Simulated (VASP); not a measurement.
# Mg2PbN2 (P-3m1) in VASP: relaxation of volume and atoms at fixed shape with LDA

Aim: the relaxation of volume and atoms at fixed shape of Mg2PbN2 with LDA.

All numbers are computed with VASP 6.6.1; they aren't measurements. Logs are shortened: lines on timing, memory, paths and dates and some standing lists are left out, and cuts for length are marked.

### 1 The cell of the first run

The structure is trigonal, space group P-3m1 (No. 164). The conventional cell has a = 3.627 Å, b = 3.627 Å, c = 6.566 Å, α = 90.00°, β = 90.00°, γ = 120.00°. Mg (site symmetry 3m) has 4 N at 2.14 to 2.24 Å and 3 Mg at 2.78 Å within 2.8 Å. Within 3.8 Å of Pb (site symmetry -3m) lie 6 N at 2.86 Å and 6 Mg at 3.16 Å and 6 Pb at 3.63 Å. Within 2.9 Å of N (site symmetry 3m) lie 4 Mg at 2.14 to 2.24 Å and 3 Pb at 2.86 Å.

### 2 Relaxation of volume and atoms at fixed shape, LDA

The input, INCAR:

```
ALGO     = Normal         # electronic algorithm
EDIFF    = 1E-7           # SCF threshold, eV
EDIFFG   = -0.01          # ionic threshold
ENCUT    = 840            # plane-wave cutoff, eV
GGA_COMPAT= False        
IBRION   = 2              # ionic algorithm
ISIF     = 8              # what is computed and relaxed
ISMEAR   = 0              # smearing method
LASPH    = True           # aspherical terms in the spheres
LCHARG   = False          # write CHGCAR
LREAL    = False          # projectors in reciprocal space
LWAVE    = False          # write WAVECAR
NELM     = 120            # most SCF steps
NELMIN   = 4            
NSW      = 80             # ionic steps
PREC     = Accurate       # precision mode
SIGMA    = 0.05           # smearing width, eV
```

The input, KPOINTS:

```
k-points
0
Gamma
  7 7 4
```

The input, POSCAR:

```
Mg2PbN2
1.0
    3.6268640000      0.0000000000      0.0000000000
   -1.8134320000      3.1409563601      0.0000000000
    0.0000000000      0.0000000000      6.5658920000
Mg Pb N
2 1 2
Direct
    0.6666670000      0.3333330000      0.1387760000
    0.3333330000      0.6666670000      0.8612240000
    0.0000000000      0.0000000000      0.5000000000
    0.6666670000      0.3333330000      0.7974550000
    0.3333330000      0.6666670000      0.2025450000
```

Potentials or basis: VASP PAW LDA potentials, release 64 (Mg_sv, Pb_d, N).

Launch:

```console
$ cat potpaw_LDA.64/Mg_sv/POTCAR potpaw_LDA.64/Pb_d/POTCAR potpaw_LDA.64/N/POTCAR > POTCAR
$ mpirun -np 1 vasp_std > vasp.out
```

OUTCAR:

```text
EDIFF = 1E-7
   EDIFFG = -0.01
   ENCUT = 840
   IBRION = 2
   ISIF = 8
   ISMEAR = 0
   LASPH = True
   LREAL = False
   NELM = 120
   NELMIN = 4
   NSW = 80
   PREC = Accurate

 ion  position               nearest neighbor table
   1  0.667  0.333  0.139-   3 3.16   3 3.16   3 3.16
   2  0.333  0.667  0.861-   3 3.16   3 3.16   3 3.16
   3  0.000  0.000  0.500-   4 2.86   5 2.86   4 2.86   5 2.86   4 2.86   5 2.86   1 3.16   2 3.16
                             2 3.16   1 3.16   1 3.16   2 3.16
   4  0.667  0.333  0.797-   3 2.86   3 2.86   3 2.86
   5  0.333  0.667  0.203-   3 2.86   3 2.86   3 2.86

  LATTYP: Found a hexagonal cell.
 ALAT       =     3.6268640000
 C/A-ratio  =     1.8103496574

  Lattice vectors:

 A1 = (   3.6268640000,   0.0000000000,   0.0000000000)
 A2 = (  -1.8134320000,   3.1409563601,   0.0000000000)
 A3 = (   0.0000000000,   0.0000000000,   6.5658920000)

Analysis of symmetry for initial positions (statically):
=====================================================================
 Subroutine PRICEL returns:
 Original cell was already a primitive cell.

 Routine SETGRP: Setting up the symmetry group for a
 hexagonal supercell.

 Subroutine GETGRP returns: Found 12 space group operations
 (whereof 12 operations were pure point group operations)
 out of a pool of 24 trial point group operations.

The static configuration has the point symmetry D_3d.

Analysis of symmetry for dynamics (positions and initial velocities):
=====================================================================
 Subroutine PRICEL returns:
 Original cell was already a primitive cell.

 Routine SETGRP: Setting up the symmetry group for a
 hexagonal supercell.

 Subroutine GETGRP returns: Found 12 space group operations
 (whereof 12 operations were pure point group operations)
 out of a pool of 24 trial point group operations.

The dynamic configuration has the point symmetry D_3d.

 Subroutine INISYM returns: Found 12 space group operations
 (whereof 12 operations are pure point group operations),
 and found     1 'primitive' translations

----------------------------------------------------------------------------------------

                                     Primitive cell

  volume of cell :      74.7975

  direct lattice vectors                    reciprocal lattice vectors
     3.626864000  0.000000000  0.000000000     0.275720292  0.159187185  0.000000000
    -1.813432000  3.140956360  0.000000000     0.000000000  0.318374369  0.000000000
     0.000000000  0.000000000  6.565892000     0.000000000  0.000000000  0.152302231

  length of vectors
     3.626864000  3.626864000  6.565892000     0.318374369  0.318374369  0.152302231

  position of ions in fractional coordinates (direct lattice)
     0.666667000  0.333333000  0.138776000
     0.333333000  0.666667000  0.861224000
     0.000000000  0.000000000  0.500000000
     0.666667000  0.333333000  0.797455000
     0.333333000  0.666667000  0.202545000

  ion indices of the primitive-cell ions
   primitive index   ion index
                 1           1
                 2           2
                 3           3
                 4           4
                 5           5

----------------------------------------------------------------------------------------

 KPOINTS: k-points

Automatic generation of k-mesh.
 Grid dimensions read from file:
 generate k-points for:    7    7    4

 Generating k-lattice:

  Cartesian coordinates                     Fractional coordinates (reciprocal lattice)
     0.039388613  0.022741026  0.000000000     0.142857143  0.000000000  0.000000000
     0.000000000  0.045482053  0.000000000     0.000000000  0.142857143  0.000000000
     0.000000000  0.000000000  0.038075558     0.000000000  0.000000000  0.250000000

  Length of vectors
     0.045482053  0.045482053  0.038075558

  Shift w.r.t. Gamma in fractional coordinates (k-lattice)
     0.000000000  0.000000000  0.000000000

 Subroutine IBZKPT returns following result:
 ===========================================

 Found     28 irreducible k-points:

 Following reciprocal coordinates:
            Coordinates               Weight
  0.000000  0.000000  0.000000      1.000000
  0.142857  0.000000  0.000000      6.000000
  0.285714  0.000000  0.000000      6.000000
  0.428571  0.000000  0.000000      6.000000
  0.142857  0.142857  0.000000      6.000000
  0.285714  0.142857  0.000000     12.000000
[... 16 lines left out ...]
  0.285714  0.000000  0.500000      6.000000
  0.428571  0.000000  0.500000      6.000000
 [... further k-points ...]
   k-points           NKPTS =     28   k-points in BZ     NKDIM =     28   number of bands    NBANDS=     26
   number of dos      NEDOS =    301   number of ions     NIONS =      5
   total plane-waves  NPLWV =  82944
   dimension x,y,z NGX =    36 NGY =   36 NGZ =   64
   dimension x,y,z NGXF=    72 NGYF=   72 NGZF=  128
   ions per type =               2   1   2
   NGX,Y,Z   is equivalent  to a cutoff of  16.50, 16.50, 16.20 a.u.
   NGXF,Y,Z  is equivalent  to a cutoff of  33.00, 33.00, 32.41 a.u.
 SYSTEM =  unknown system
   PREC   = accura    normal or accurate (medium, high low for compatibility)
   ISTART =      0    job   : 0-new  1-cont  2-samecut
   ICHARG =      2    charge: 1-file 2-atom 10-const
   ISPIN  =      1    spin polarized calculation?
   LNONCOLLINEAR =      F non collinear calculations
   LSORBIT =      F    spin-orbit coupling
   LASPH  =      T    aspherical Exc in radial PAW
   ENCUT  =  840.0 eV  61.74 Ry    7.86 a.u.   8.57  8.57 15.52*2*pi/ulx,y,z
   NELM   =    120;   NELMIN=  4; NELMDL= -5     # of ELM steps
   EDIFF  = 0.1E-06   stopping-criterion for ELM
   LREAL  =      F    real-space projection
   EDIFFG = -.1E-01   stopping-criterion for IOM
   NSW    =     80    number of steps for IOM
   IBRION =      2    ionic relax: 0-MD 1-quasi-New 2-CG
   NFREE  =      1    steps in history (QN), initial steepest desc. (CG)
   ISIF   =      8    stress and relaxation
   ISYM   =      2    0-nonsym 1-usesym 2-fastsym
   POTIM  = 0.5000    time-step for ionic-motion
   TEBEG  =    0.0;   TEEND  =   0.0 temperature during run
   PSTRESS=    0.0 pullay stress
   NELECT =      44.0000    total number of electrons
   NUPDOWN=      -1.0000    fix difference up-down
   EMIN   =  10.00;   EMAX   =-10.00  energy-range for DOS
   EFERMI =   0.00;   METHOD = LEGACY
   ISMEAR =     0;   SIGMA  =   0.05  broadening in eV -4-tet -1-fermi 0-gaus
   EFERMI_NEDOS =   21; number of points for ismear=-14 and -15
   IALGO  =     38    algorithm
   IMIX   =      4    mixing-type and parameters
     AMIX     =   0.40;   BMIX     =  1.00
     AMIX_MAG =   1.60;   BMIX_MAG =  1.00
  volume/ion in A,a.u.               =      14.96       100.95
  Fermi-wavevector in a.u.,A,eV,Ry     =   1.371714  2.592163 25.600695  1.881598
  Thomas-Fermi vector in A             =   2.497386
   LORBIT       =      0    0 simple, 1 ext, 2 COOP (PROOUT), +10 PAW based schemes
   GGA     = CA    functional components
   LHFCALC =     F    Hartree Fock is set to
   AEXX    =    0.0000 exact exchange contribution
   IVDW    =     0    specifies the selected vdW correction
   LEPSILON=     F    determine dielectric tensor
   LRPA    =     F    only Hartree local field effects (RPA)
 conjugate gradient relaxation of ions
 non-spin polarized calculation
 Gauss-broadening in eV      SIGMA  =   0.05
  energy-cutoff  :      840.00
  volume of cell :       74.80
 maximum number of plane-waves:      4177
 NGX is ok and might be reduce to    36

--------------------------------------- Ionic step        1  -------------------------------------------

 number of electron      43.9999989 magnetization

 Free energy of the ion-electron system (eV)
  ---------------------------------------------------
  ext. energy  EPLUGINS =         0.00000000
  ---------------------------------------------------
  free energy    TOTEN  =       -27.22497061 eV

  energy without entropy =      -27.22480071  energy(sigma->0) =      -27.22488566

------------------------ aborting loop because EDIFF is reached ----------------------------------------

  FORCE on cell =-STRESS in cart. coord.  units (eV):
  Direction    XX          YY          ZZ          XY          YZ          ZX
  --------------------------------------------------------------------------------------
  -------------------------------------------------------------------------------------
  Total       -2.9158719     -2.9158719     -3.0899856      0.0000000      0.0000000     -0.0000000
  in kB      -62.4585809    -62.4585809    -66.1881330      0.0000000      0.0000000     -0.0000000
  external PRESSURE =     -63.7017649 kB  Pullay stress =       0.0000000 kB
[... 219 lines left out ...]
  energy  without entropy=      -27.3242669286  energy(sigma->0) =      -27.32445801

--------------------------------------- Ionic step        7  -------------------------------------------

 number of electron      44.0000008 magnetization

 Free energy of the ion-electron system (eV)
  ---------------------------------------------------
  ext. energy  EPLUGINS =         0.00000000
  ---------------------------------------------------
  free energy    TOTEN  =       -27.32467418 eV

  energy without entropy =      -27.32428940  energy(sigma->0) =      -27.32448179

 E-fermi :   5.8338     XC(G=0): -11.1316

 val. band max:        5.8181236427   @ k =   0.0000   0.0000   0.5000
 cond. band min:       5.8921630858   @ k =   0.4286   0.1429   0.5000
 fundamental gap:      0.0740394431
 Fermi energy:         5.8338150451

 k-point     1 :       0.0000    0.0000    0.0000
  band No.  band energies     occupation
      1     -67.8903      2.00000
      2     -67.8750      2.00000
      3     -35.4587      2.00000
      4     -35.4041      2.00000
      5     -35.3684      2.00000
      6     -35.3684      2.00000
[... 685 lines left out ...]
     25       9.9923      0.00000
     26      10.5041      0.00000

 [... further k-points ...]

------------------------ aborting loop because EDIFF is reached ----------------------------------------

  FORCE on cell =-STRESS in cart. coord.  units (eV):
  Direction    XX          YY          ZZ          XY          YZ          ZX
  --------------------------------------------------------------------------------------
  -------------------------------------------------------------------------------------
  Total        0.1341005      0.1341005     -0.2664475      0.0000000      0.0000000     -0.0000000
  in kB        3.0665464      3.0665464     -6.0929958      0.0000000      0.0000000     -0.0000000
  external PRESSURE =       0.0133657 kB  Pullay stress =       0.0000000 kB
[... 20 lines left out ...]
  FREE ENERGIE OF THE ION-ELECTRON SYSTEM (eV)
  ---------------------------------------------------
  free  energy   TOTEN  =       -27.3246741822 eV

  energy  without entropy=      -27.3242893985  energy(sigma->0) =      -27.32448179

 reached required accuracy - stopping structural energy minimisation
```

It took 3.8 min on 1 thread of Intel Xeon 6975P-C (Granite Rapids), shared host; peak memory 0.31 GiB.

What came out:

```yaml
Free_energy: -27.3247 eV
Relaxed_volume: 14.01 Å³/atom
Relaxed_cell: a = 3.549 Å, b = 3.549 Å, c = 6.424 Å, α = 90.00°, β = 90.00°, γ = 120.00°
Space_group_after_relaxing_to_0.1_Å: P-3m1 (No. 164)
Energy_gained_by_relaxing: 19.9 meV/atom
Ionic_steps: 7
Pressure_after_relaxing: 0.0 GPa
Largest_force_after_relaxing: 0.006 eV/Å
Band_gap_on_the_k_mesh: 0.07 eV (least direct gap 0.40 eV)
```

Forces in eV/Å, atoms in the order of the input:
```
Mg   0.000  0.000  0.006
Mg   0.000  0.000 -0.006
Pb   0.000  0.000  0.000
N    0.000  0.000  0.000
N    0.000  0.000  0.000
```

The path:
```tsv
step	energy change (eV)	largest force (eV/Å)	pressure (GPa)	volume (Å³)
1	0.0000	0.0043	-6.37	74.80
2	-0.0852	0.1614	2.69	68.54
3	-0.0982	0.1200	0.00	70.12
4	-0.0992	0.0676	0.00	70.09
5	-0.0997	0.0170	0.01	70.05
6	-0.0997	0.0177	0.01	70.05
7	-0.0997	0.0057	0.00	70.06
```

Final structure:
```cif
data_structure
_symmetry_space_group_name_H-M 'P 1'
_symmetry_Int_Tables_number 1
_cell_length_a 3.5487
_cell_length_b 3.5487
_cell_length_c 6.4243
_cell_angle_alpha 90.000
_cell_angle_beta 90.000
_cell_angle_gamma 120.000
_cell_volume 70.06
loop_
_atom_site_label
_atom_site_type_symbol
_atom_site_fract_x
_atom_site_fract_y
_atom_site_fract_z
_atom_site_occupancy
Mg1 Mg 0.66667 0.33333 0.13882 1
Mg2 Mg 0.33333 0.66667 0.86118 1
Pb1 Pb 0.00000 0.00000 0.50000 1
N1 N 0.66667 0.33333 0.79546 1
N2 N 0.33333 0.66667 0.20454 1
```

Caveat: spin-orbit coupling is left out, which moves the levels of the heavy elements. A k mesh can miss the band edges.
